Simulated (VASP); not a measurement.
# AlN (P6_3mc) in VASP: notebook

AlN is run at these levels: PBE; tasks: single point.

Everything below comes from runs of VASP 6.6.1. Logs are shortened: lines on timing, memory, paths and dates and some standing lists are left out, and cuts for length are marked.

## Step 1: The cell of the first run

Symmetry: P6_3mc, No. 186, hexagonal system. The conventional cell has a = 3.113 Å, b = 3.113 Å, c = 4.981 Å, α = 90.00°, β = 90.00°, γ = 120.00°. Within 2.5 Å of Al (site symmetry 3m) lie 4 N at 1.89 Å. Within 2.5 Å of N (site symmetry 3m) lie 4 Al at 1.89 Å.

## Step 2: Single point, PBE

INCAR

```
SYSTEM = AlN
ALGO = Normal ; EDIFF = 1E-6
ENCUT = 600 ; GGA = PE
GGA_COMPAT = .FALSE. ; ISIF = 2
ISMEAR = -1 ; LASPH = .TRUE.
LCHARG = .FALSE. ; LREAL = .FALSE.
LWAVE = .FALSE. ; NBANDS = 16
NELM = 120 ; PREC = Accurate
SIGMA = 0.05
```

KPOINTS

```
k-points
0
G
  7 7 4
  0 0 0
```

POSCAR

```
AlN
1.0
    3.1130000000      0.0000000000      0.0000000000
   -1.5565000000      2.6959370000      0.0000000000
    0.0000000000      0.0000000000      4.9810000000
Al N
2 2
Direct
    0.3333333333      0.6666666667      0.0000000000
    0.6666666667      0.3333333333      0.5000000000
    0.3333333333      0.6666666667      0.3800000000
    0.6666666667      0.3333333333      0.8800000000
```

Potentials or basis: VASP PAW PBE potentials, release 64 (Al, N).

On the command line:

```bash
cat potpaw_PBE.64/Al/POTCAR potpaw_PBE.64/N/POTCAR > POTCAR
mpirun -np 1 vasp_std > vasp.out
```

OUTCAR:

```text
SYSTEM = AlN
   EDIFF = 1E-6
   ENCUT = 600
   GGA = PE
   ISIF = 2
   ISMEAR = -1
   LASPH = .TRUE.
   LREAL = .FALSE.
   NELM = 120
   PREC = Accurate

 ion  position               nearest neighbor table
   1  0.333  0.667  0.000-   3 1.89   4 1.89   4 1.89   4 1.89   2 3.07   2 3.07   2 3.07   2 3.07
                             2 3.07   2 3.07
   2  0.667  0.333  0.500-   4 1.89   3 1.89   3 1.89   3 1.89   1 3.07   1 3.07   1 3.07   1 3.07
                             1 3.07   1 3.07
   3  0.333  0.667  0.380-   1 1.89   2 1.89   2 1.89   2 1.89
   4  0.667  0.333  0.880-   2 1.89   1 1.89   1 1.89   1 1.89

  LATTYP: Found a hexagonal cell.
 ALAT       =     3.1130000000
 C/A-ratio  =     1.6000642467

  Lattice vectors:

 A1 = (   3.1130000000,   0.0000000000,   0.0000000000)
 A2 = (  -1.5565000000,   2.6959370000,   0.0000000000)
 A3 = (   0.0000000000,   0.0000000000,   4.9810000000)

Analysis of symmetry for initial positions (statically):
=====================================================================
 Subroutine PRICEL returns:
 Original cell was already a primitive cell.

 Routine SETGRP: Setting up the symmetry group for a
 hexagonal supercell.

 Subroutine GETGRP returns: Found 12 space group operations
 (whereof  6 operations were pure point group operations)
 out of a pool of 24 trial point group operations.

The static configuration has the point symmetry C_3v.
 The point group associated with its full space group is C_6v.

Analysis of symmetry for dynamics (positions and initial velocities):
=====================================================================
 Subroutine PRICEL returns:
 Original cell was already a primitive cell.

 Routine SETGRP: Setting up the symmetry group for a
 hexagonal supercell.

 Subroutine GETGRP returns: Found 12 space group operations
 (whereof  6 operations were pure point group operations)
 out of a pool of 24 trial point group operations.

The dynamic configuration has the point symmetry C_3v.
 The point group associated with its full space group is C_6v.

 Subroutine INISYM returns: Found 12 space group operations
 (whereof  6 operations are pure point group operations),
 and found     1 'primitive' translations

----------------------------------------------------------------------------------------

                                     Primitive cell

  volume of cell :      41.8028

  direct lattice vectors                    reciprocal lattice vectors
     3.113000000  0.000000000  0.000000000     0.321233537  0.185464275  0.000000000
    -1.556500000  2.695937000  0.000000000     0.000000000  0.370928549  0.000000000
     0.000000000  0.000000000  4.981000000     0.000000000  0.000000000  0.200762899

  length of vectors
     3.113000000  3.112999929  4.981000000     0.370928541  0.370928549  0.200762899

  position of ions in fractional coordinates (direct lattice)
     0.333333333  0.666666667  0.000000000
     0.666666667  0.333333333  0.500000000
     0.333333333  0.666666667  0.380000000
     0.666666667  0.333333333  0.880000000

  ion indices of the primitive-cell ions
   primitive index   ion index
                 1           1
                 2           2
                 3           3
                 4           4

----------------------------------------------------------------------------------------

 KPOINTS: k-points

Automatic generation of k-mesh.
 Grid dimensions read from file:
 generate k-points for:    7    7    4

 Generating k-lattice:

  Cartesian coordinates                     Fractional coordinates (reciprocal lattice)
     0.045890505  0.026494896  0.000000000     0.142857143  0.000000000  0.000000000
     0.000000000  0.052989793  0.000000000     0.000000000  0.142857143  0.000000000
     0.000000000  0.000000000  0.050190725     0.000000000  0.000000000  0.250000000

  Length of vectors
     0.052989792  0.052989793  0.050190725

  Shift w.r.t. Gamma in fractional coordinates (k-lattice)
     0.000000000  0.000000000  0.000000000

 Subroutine IBZKPT returns following result:
 ===========================================

 Found     24 irreducible k-points:

 Following reciprocal coordinates:
            Coordinates               Weight
  0.000000  0.000000  0.000000      1.000000
  0.142857  0.000000  0.000000      6.000000
  0.285714  0.000000  0.000000      6.000000
  0.428571  0.000000  0.000000      6.000000
  0.142857  0.142857  0.000000      6.000000
  0.285714  0.142857  0.000000     12.000000
[... 16 lines left out ...]
  0.428571  0.142857  0.500000      6.000000
  0.285714  0.285714  0.500000      6.000000
   k-points           NKPTS =     24   k-points in BZ     NKDIM =     24   number of bands    NBANDS=     16
   number of dos      NEDOS =    301   number of ions     NIONS =      4
   total plane-waves  NPLWV =  31360
   dimension x,y,z NGX =    28 NGY =   28 NGZ =   40
   dimension x,y,z NGXF=    56 NGYF=   56 NGZF=   80
   ions per type =               2   2
   NGX,Y,Z   is equivalent  to a cutoff of  14.95, 14.95, 13.35 a.u.
   NGXF,Y,Z  is equivalent  to a cutoff of  29.91, 29.91, 26.70 a.u.
 SYSTEM =  AlN
   PREC   = accura    normal or accurate (medium, high low for compatibility)
   ISTART =      0    job   : 0-new  1-cont  2-samecut
   ICHARG =      2    charge: 1-file 2-atom 10-const
   ISPIN  =      1    spin polarized calculation?
   LNONCOLLINEAR =      F non collinear calculations
   LSORBIT =      F    spin-orbit coupling
   LASPH  =      T    aspherical Exc in radial PAW
   ENCUT  =  600.0 eV  44.10 Ry    6.64 a.u.   6.22  6.22  9.95*2*pi/ulx,y,z
   NELM   =    120;   NELMIN=  2; NELMDL= -5     # of ELM steps
   EDIFF  = 0.1E-05   stopping-criterion for ELM
   LREAL  =      F    real-space projection
   EDIFFG = 0.1E-04   stopping-criterion for IOM
   NSW    =      0    number of steps for IOM
   IBRION =     -1    ionic relax: 0-MD 1-quasi-New 2-CG
   NFREE  =      0    steps in history (QN), initial steepest desc. (CG)
   ISIF   =      2    stress and relaxation
   ISYM   =      2    0-nonsym 1-usesym 2-fastsym
   POTIM  = 0.5000    time-step for ionic-motion
   TEBEG  =    0.0;   TEEND  =   0.0 temperature during run
   PSTRESS=    0.0 pullay stress
   NELECT =      16.0000    total number of electrons
   NUPDOWN=      -1.0000    fix difference up-down
   EMIN   =  10.00;   EMAX   =-10.00  energy-range for DOS
   EFERMI =   0.00;   METHOD = LEGACY
   ISMEAR =    -1;   SIGMA  =   0.05  broadening in eV -4-tet -1-fermi 0-gaus
   EFERMI_NEDOS =   21; number of points for ismear=-14 and -15
   IALGO  =     38    algorithm
   IMIX   =      4    mixing-type and parameters
     AMIX     =   0.40;   BMIX     =  1.00
     AMIX_MAG =   1.60;   BMIX_MAG =  1.00
  volume/ion in A,a.u.               =      10.45        70.52
  Fermi-wavevector in a.u.,A,eV,Ry     =   1.188629  2.246183 19.222843  1.412839
  Thomas-Fermi vector in A             =   2.324754
   LORBIT       =      0    0 simple, 1 ext, 2 COOP (PROOUT), +10 PAW based schemes
   GGA     = PE    functional components
   LHFCALC =     F    Hartree Fock is set to
   AEXX    =    0.0000 exact exchange contribution
   IVDW    =     0    specifies the selected vdW correction
   LEPSILON=     F    determine dielectric tensor
   LRPA    =     F    only Hartree local field effects (RPA)
 non-spin polarized calculation
  energy-cutoff  :      600.00
  volume of cell :       41.80
 maximum number of plane-waves:      1412
 NGX is ok and might be reduce to    28

 number of electron      16.0000000 magnetization

 Free energy of the ion-electron system (eV)
  ---------------------------------------------------
  ext. energy  EPLUGINS =         0.00000000
  ---------------------------------------------------
  free energy    TOTEN  =       -29.77398922 eV

  energy without entropy =      -29.77398922  energy(sigma->0) =      -29.77398922

 E-fermi :   7.0830     XC(G=0): -10.9069

 val. band max:        6.1214519641   @ k =   0.0000   0.0000   0.0000
 cond. band min:      10.3451732460   @ k =   0.0000   0.0000   0.0000
 fundamental gap:      4.2237212819
 Fermi energy:         7.0829778499

 k-point     1 :       0.0000    0.0000    0.0000
  band No.  band energies     occupation
      1      -9.0381      2.00000
      2      -6.8898      2.00000
      3       0.1483      2.00000
      4       5.2898      2.00000
      5       5.2898      2.00000
      6       5.9419      2.00000
[... 8 lines left out ...]
     15      19.2858      0.00000
     16      19.2858      0.00000

 k-point     2 :       0.1429    0.0000    0.0000
  band No.  band energies     occupation
      1      -8.7818      2.00000
      2      -6.7493      2.00000
      3       0.4548      2.00000
      4       4.1924      2.00000
      5       4.9224      2.00000
      6       4.9848      2.00000
[... 8 lines left out ...]
     15      18.7888      0.00000
     16      19.0961      0.00000

 k-point     3 :       0.2857    0.0000    0.0000
  band No.  band energies     occupation
      1      -8.0868      2.00000
      2      -6.4499      2.00000
      3       1.3203      2.00000
      4       2.2235      2.00000
      5       3.3009      2.00000
      6       4.4555      2.00000
[... 8 lines left out ...]
     15      18.2224      0.00000
     16      19.9103      0.00000

 k-point     4 :       0.4286    0.0000    0.0000
  band No.  band energies     occupation
      1      -7.2616      2.00000
      2      -6.3446      2.00000
      3       0.8868      2.00000
      4       2.1506      2.00000
      5       2.4934      2.00000
      6       4.1084      2.00000
[... 8 lines left out ...]
     15      18.7797      0.00000
     16      21.4171      0.00000
[... 324 lines left out ...]
 k-point    22 :       0.2857    0.1429    0.5000
  band No.  band energies     occupation
      1      -6.9444      2.00000
      2      -6.9444      2.00000
      3       1.2654      2.00000
      4       1.2654      2.00000
      5       3.9145      2.00000
      6       3.9145      2.00000
[... 8 lines left out ...]
     15      19.3588      0.00000
     16      19.3588      0.00000

 k-point    23 :       0.4286    0.1429    0.5000
  band No.  band energies     occupation
      1      -6.6340      2.00000
      2      -6.6340      2.00000
      3       0.7551      2.00000
      4       0.7551      2.00000
      5       3.6288      2.00000
      6       3.6288      2.00000
[... 8 lines left out ...]
     15      19.8175      0.00000
     16      19.8175      0.00000

 k-point    24 :       0.2857    0.2857    0.5000
  band No.  band energies     occupation
      1      -6.5707      2.00000
      2      -6.5707      2.00000
      3       1.1838      2.00000
      4       1.1838      2.00000
      5       2.6766      2.00000
      6       2.6766      2.00000
[... 8 lines left out ...]
     15      19.6541      0.00000
     16      19.6541      0.00000

------------------------ aborting loop because EDIFF is reached ----------------------------------------

  FORCE on cell =-STRESS in cart. coord.  units (eV):
  Direction    XX          YY          ZZ          XY          YZ          ZX
  --------------------------------------------------------------------------------------
  -------------------------------------------------------------------------------------
  Total        0.7288966      0.7288966      1.1586006      0.0000000     -0.0000000      0.0000000
  in kB       27.9364426     27.9364409     44.4057222      0.0000000     -0.0000000      0.0000000
  external PRESSURE =      33.4262019 kB  Pullay stress =       0.0000000 kB

 VOLUME and BASIS-vectors are now :
 -----------------------------------------------------------------------------
  energy-cutoff  :      600.00
  volume of cell :       41.80
      direct lattice vectors                 reciprocal lattice vectors
     3.113000000  0.000000000  0.000000000     0.321233537  0.185464275  0.000000000
    -1.556500000  2.695937000  0.000000000     0.000000000  0.370928549  0.000000000
     0.000000000  0.000000000  4.981000000     0.000000000  0.000000000  0.200762899

 POSITION                                       TOTAL-FORCE (eV/Angst)
 -----------------------------------------------------------------------------------
     -0.00000      1.79729      0.00000         0.000000     -0.000000     -0.129261
      1.55650      0.89865      2.49050        -0.000000      0.000000     -0.129261
     -0.00000      1.79729      1.89278        -0.000000     -0.000000      0.129261
      1.55650      0.89865      4.38328         0.000000     -0.000000      0.129261
 -----------------------------------------------------------------------------------
    total drift:                               -0.000000      0.000000      0.000402

  FREE ENERGIE OF THE ION-ELECTRON SYSTEM (eV)
  ---------------------------------------------------
  free  energy   TOTEN  =       -29.7739892228 eV

  energy  without entropy=      -29.7739892227  energy(sigma->0) =      -29.77398922
```

It took 14 s on 1 thread of Intel Xeon (Emerald Rapids), shared host; peak memory 0.17 GiB.

Results:

* Free energy: -29.7740 eV
* Pressure: 3.3 GPa
* Largest force: 0.129 eV/Å
* Band gap on the k mesh: 4.22 eV

Forces in eV/Å, atoms in the order of the input:
```
Al   0.000  0.000 -0.129
Al   0.000  0.000 -0.129
N    0.000  0.000  0.129
N    0.000  0.000  0.129
```

Levels at points of the mesh, in eV from the valence-band top:
```csv
k point,band 6,band 7,band 8,band 9,band 10,band 11
"(0.00, 0.00, 0.00)",-0.18,-0.18,0.00,4.22,6.66,10.61
"(0.00, 0.00, 0.50)",-0.52,-0.52,-0.52,6.47,6.47,10.34
```

Caveat: the cell stands under pressure. Expect the measured gap to be larger: semilocal functionals such as PBE lack the derivative discontinuity.

[end of part 1 of 2]
